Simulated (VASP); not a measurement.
# Zn2HS2 in VASP: a series of runs, part 2 of 2

VASP 6.6.1. Earlier steps stand in the parts before.

## Step 3: Single point, PBE

This run uses another cell than the first one.

The input, INCAR:

```
ALGO = Normal
EDIFF = 1E-6
ENCUT = 520
GGA = PE
ISIF = 2
ISMEAR = 0
LASPH = T
LCHARG = F
LREAL = F
LWAVE = F
NBANDS = 48
NELM = 100
PREC = Accurate
SIGMA = 0.05
```

The input, KPOINTS:

```
k-points
0
Gamma
  1 1 14
```

The input, POSCAR:

```
Zn2HS2
1.0
   23.1000000000      0.0000000000      0.0000000000
    0.0000000000      9.3000000000      0.0000000000
    0.0000000000      0.0000000000      3.9065013009
Zn S H
4 4 2
Direct
    0.3008913351      0.5000000000      0.0000000000
    0.4473307565      0.5000000000      0.5000000000
    0.5940329429      0.5000000000      1.0000000000
    0.7422293938      0.5000000000      0.5000000000
    0.2520436109      0.5000000000      0.5000000000
    0.3953783423      0.5000000000      1.0000000000
    0.5420391301      0.5000000000      0.5000000000
    0.6887855149      0.5000000000      1.0000000000
    0.8090811108      0.5000000000      0.5000000000
    0.1935558282      0.5000000000      0.5000000000
```

Potentials or basis: VASP PAW PBE potentials, release 64 (Zn, S, H).

Command:

```bash
> cat potpaw_PBE.64/Zn/POTCAR potpaw_PBE.64/S/POTCAR potpaw_PBE.64/H/POTCAR > POTCAR
> mpirun -np 1 vasp_std > vasp.out
```

OUTCAR:

```text
EDIFF = 1E-6
   ENCUT = 520
   GGA = PE
   ISIF = 2
   ISMEAR = 0
   LASPH = T
   LREAL = F
   NELM = 100
   PREC = Accurate

 ion  position               nearest neighbor table
   1  0.301  0.500  0.000-   6 2.18   5 2.26   5 2.26
   2  0.447  0.500  0.500-   7 2.19   6 2.29   6 2.29
   3  0.594  0.500  0.000-   8 2.19   7 2.29   7 2.29
   4  0.742  0.500  0.500-   9 1.54   8 2.31   8 2.31
   5  0.252  0.500  0.500-  10 1.35   1 2.26   1 2.26
   6  0.395  0.500  0.000-   1 2.18   2 2.29   2 2.29
   7  0.542  0.500  0.500-   2 2.19   3 2.29   3 2.29
   8  0.689  0.500  0.000-   3 2.19   4 2.31   4 2.31
   9  0.809  0.500  0.500-   4 1.54
  10  0.194  0.500  0.500-   5 1.35

  LATTYP: Found a simple orthorhombic cell.
 ALAT       =     3.9065013009
 B/A-ratio  =     2.3806468458
 C/A-ratio  =     5.9132195847

  Lattice vectors:

 A1 = (   0.0000000000,   0.0000000000,  -3.9065013009)
 A2 = (   0.0000000000,   9.3000000000,   0.0000000000)
 A3 = (  23.1000000000,   0.0000000000,   0.0000000000)

Analysis of symmetry for initial positions (statically):
=====================================================================
 Subroutine PRICEL returns:
 Original cell was already a primitive cell.

 Routine SETGRP: Setting up the symmetry group for a
 simple orthorhombic supercell.

 Subroutine GETGRP returns: Found  4 space group operations
 (whereof  4 operations were pure point group operations)
 out of a pool of  8 trial point group operations.

The static configuration has the point symmetry C_2v.

Analysis of symmetry for dynamics (positions and initial velocities):
=====================================================================
 Subroutine PRICEL returns:
 Original cell was already a primitive cell.

 Routine SETGRP: Setting up the symmetry group for a
 simple orthorhombic supercell.

 Subroutine GETGRP returns: Found  4 space group operations
 (whereof  4 operations were pure point group operations)
 out of a pool of  8 trial point group operations.

The dynamic configuration has the point symmetry C_2v.

 Subroutine INISYM returns: Found  4 space group operations
 (whereof  4 operations are pure point group operations),
 and found     1 'primitive' translations

----------------------------------------------------------------------------------------

                                     Primitive cell

  volume of cell :     839.2337

  direct lattice vectors                    reciprocal lattice vectors
    23.100000000  0.000000000  0.000000000     0.043290043  0.000000000  0.000000000
     0.000000000  9.300000000  0.000000000     0.000000000  0.107526882  0.000000000
     0.000000000  0.000000000  3.906501301     0.000000000  0.000000000  0.255983532

  length of vectors
    23.100000000  9.300000000  3.906501301     0.043290043  0.107526882  0.255983532

  position of ions in fractional coordinates (direct lattice)
     0.300891335  0.500000000  0.000000000
     0.447330757  0.500000000  0.500000000
     0.594032943  0.500000000  0.000000000
[... 52 lines left out ...]
  0.000000  0.000000  0.214286      2.000000
  0.000000  0.000000  0.285714      2.000000
  0.000000  0.000000  0.357143      2.000000
  0.000000  0.000000  0.428571      2.000000
  0.000000  0.000000  0.500000      1.000000
   k-points           NKPTS =      8   k-points in BZ     NKDIM =      8   number of bands    NBANDS=     48
   number of dos      NEDOS =    301   number of ions     NIONS =     10
   total plane-waves  NPLWV = 378000
   dimension x,y,z NGX =   180 NGY =   70 NGZ =   30
   dimension x,y,z NGXF=   360 NGYF=  140 NGZF=   60
   ions per type =               4   4   2
   NGX,Y,Z   is equivalent  to a cutoff of  12.95, 12.51, 12.77 a.u.
   NGXF,Y,Z  is equivalent  to a cutoff of  25.91, 25.03, 25.53 a.u.
 SYSTEM =  unknown system
   PREC   = accura    normal or accurate (medium, high low for compatibility)
   ISTART =      0    job   : 0-new  1-cont  2-samecut
   ICHARG =      2    charge: 1-file 2-atom 10-const
   ISPIN  =      1    spin polarized calculation?
   LNONCOLLINEAR =      F non collinear calculations
   LSORBIT =      F    spin-orbit coupling
   LASPH  =      T    aspherical Exc in radial PAW
   ENCUT  =  520.0 eV  38.22 Ry    6.18 a.u.  42.95 17.29  7.26*2*pi/ulx,y,z
   NELM   =    100;   NELMIN=  2; NELMDL= -5     # of ELM steps
   EDIFF  = 0.1E-05   stopping-criterion for ELM
   LREAL  =      F    real-space projection
   EDIFFG = 0.1E-04   stopping-criterion for IOM
   NSW    =      0    number of steps for IOM
   IBRION =     -1    ionic relax: 0-MD 1-quasi-New 2-CG
   NFREE  =      0    steps in history (QN), initial steepest desc. (CG)
   ISIF   =      2    stress and relaxation
   ISYM   =      2    0-nonsym 1-usesym 2-fastsym
   POTIM  = 0.5000    time-step for ionic-motion
   TEBEG  =    0.0;   TEEND  =   0.0 temperature during run
   PSTRESS=    0.0 pullay stress
   NELECT =      74.0000    total number of electrons
   NUPDOWN=      -1.0000    fix difference up-down
   EMIN   =  10.00;   EMAX   =-10.00  energy-range for DOS
   EFERMI =   0.00;   METHOD = LEGACY
   ISMEAR =     0;   SIGMA  =   0.05  broadening in eV -4-tet -1-fermi 0-gaus
   EFERMI_NEDOS =   21; number of points for ismear=-14 and -15
   IALGO  =     38    algorithm
   IMIX   =      4    mixing-type and parameters
     AMIX     =   0.40;   BMIX     =  1.00
     AMIX_MAG =   1.60;   BMIX_MAG =  1.00
  volume/ion in A,a.u.               =      83.92       566.34
  Fermi-wavevector in a.u.,A,eV,Ry     =   0.728659  1.376966  7.223934  0.530944
  Thomas-Fermi vector in A             =   1.820187
   LORBIT       =      0    0 simple, 1 ext, 2 COOP (PROOUT), +10 PAW based schemes
   GGA     = PE    functional components
   LHFCALC =     F    Hartree Fock is set to
   AEXX    =    0.0000 exact exchange contribution
   IVDW    =     0    specifies the selected vdW correction
   LEPSILON=     F    determine dielectric tensor
   LRPA    =     F    only Hartree local field effects (RPA)
 non-spin polarized calculation
 Gauss-broadening in eV      SIGMA  =   0.05
  energy-cutoff  :      520.00
  volume of cell :      839.23
 maximum number of plane-waves:     22654
 NGX is ok and might be reduce to   180

 number of electron      74.0000005 magnetization

 Free energy of the ion-electron system (eV)
  ---------------------------------------------------
  ext. energy  EPLUGINS =         0.00000000
  ---------------------------------------------------
  free energy    TOTEN  =       -30.73130510 eV

  energy without entropy =      -30.73130510  energy(sigma->0) =      -30.73130510

 E-fermi :  -3.3459     XC(G=0):  -2.9196

 val. band max:       -3.5614016112   @ k =   0.0000   0.0000   0.5000
 cond. band min:      -2.6064909518   @ k =   0.0000   0.0000   0.0000
 fundamental gap:      0.9549106594
 Fermi energy:        -3.3458750976

 k-point     1 :       0.0000    0.0000    0.0000
  band No.  band energies     occupation
      1     -18.8270      2.00000
      2     -17.0811      2.00000
      3     -15.9765      2.00000
      4     -14.8318      2.00000
      5     -12.5940      2.00000
      6     -12.2584      2.00000
[... 397 lines left out ...]
     47       1.8987      0.00000
     48       2.4444      0.00000

------------------------ aborting loop because EDIFF is reached ----------------------------------------

  FORCE on cell =-STRESS in cart. coord.  units (eV):
  Direction    XX          YY          ZZ          XY          YZ          ZX
  --------------------------------------------------------------------------------------
  -------------------------------------------------------------------------------------
  Total       -0.3783545      0.0871174      0.2733911      0.0000000      0.0000000      0.0000000
  in kB       -0.7223149      0.1663155      0.5219297      0.0000000      0.0000000      0.0000000
  external PRESSURE =      -0.0113565 kB  Pullay stress =       0.0000000 kB

 VOLUME and BASIS-vectors are now :
 -----------------------------------------------------------------------------
  energy-cutoff  :      520.00
  volume of cell :      839.23
      direct lattice vectors                 reciprocal lattice vectors
    23.100000000  0.000000000  0.000000000     0.043290043  0.000000000  0.000000000
     0.000000000  9.300000000  0.000000000     0.000000000  0.107526882  0.000000000
     0.000000000  0.000000000  3.906501301     0.000000000  0.000000000  0.255983532

 POSITION                                       TOTAL-FORCE (eV/Angst)
 -----------------------------------------------------------------------------------
      6.95059      4.65000      0.00000         0.015887      0.000000      0.000000
     10.33334      4.65000      1.95325         0.013839      0.000000      0.000000
     13.72216      4.65000      0.00000         0.013097      0.000000      0.000000
     17.14550      4.65000      1.95325         0.013216      0.000000      0.000000
      5.82221      4.65000      1.95325        -0.101070      0.000000      0.000000
      9.13324      4.65000      0.00000        -0.005980      0.000000      0.000000
     12.52110      4.65000      1.95325        -0.010273      0.000000      0.000000
     15.91095      4.65000      0.00000        -0.022232      0.000000      0.000000
     18.68977      4.65000      1.95325         0.010752      0.000000      0.000000
      4.47114      4.65000      1.95325         0.072764      0.000000      0.000000
 -----------------------------------------------------------------------------------
    total drift:                                0.003723     -0.000000      0.000012

  FREE ENERGIE OF THE ION-ELECTRON SYSTEM (eV)
  ---------------------------------------------------
  free  energy   TOTEN  =       -30.7313050978 eV

  energy  without entropy=      -30.7313050978  energy(sigma->0) =      -30.73130510
```

Wall time 11 min (1 thread of AMD EPYC 7R13 (Zen 3), shared host); peak memory 0.87 GiB.

What came out:

```yaml
Free_energy: -30.7313 eV
Largest_force: 0.101 eV/Å
Band_gap_on_the_k_mesh: 0.95 eV (least direct gap 1.00 eV)
```

Forces in eV/Å, atoms in the order of the input:
```
Zn   0.016  0.000  0.000
Zn   0.014  0.000  0.000
Zn   0.013  0.000  0.000
Zn   0.013  0.000  0.000
S   -0.101  0.000  0.000
S   -0.006  0.000  0.000
S   -0.010  0.000  0.000
S   -0.022  0.000  0.000
H    0.011  0.000  0.000
H    0.073  0.000  0.000
```
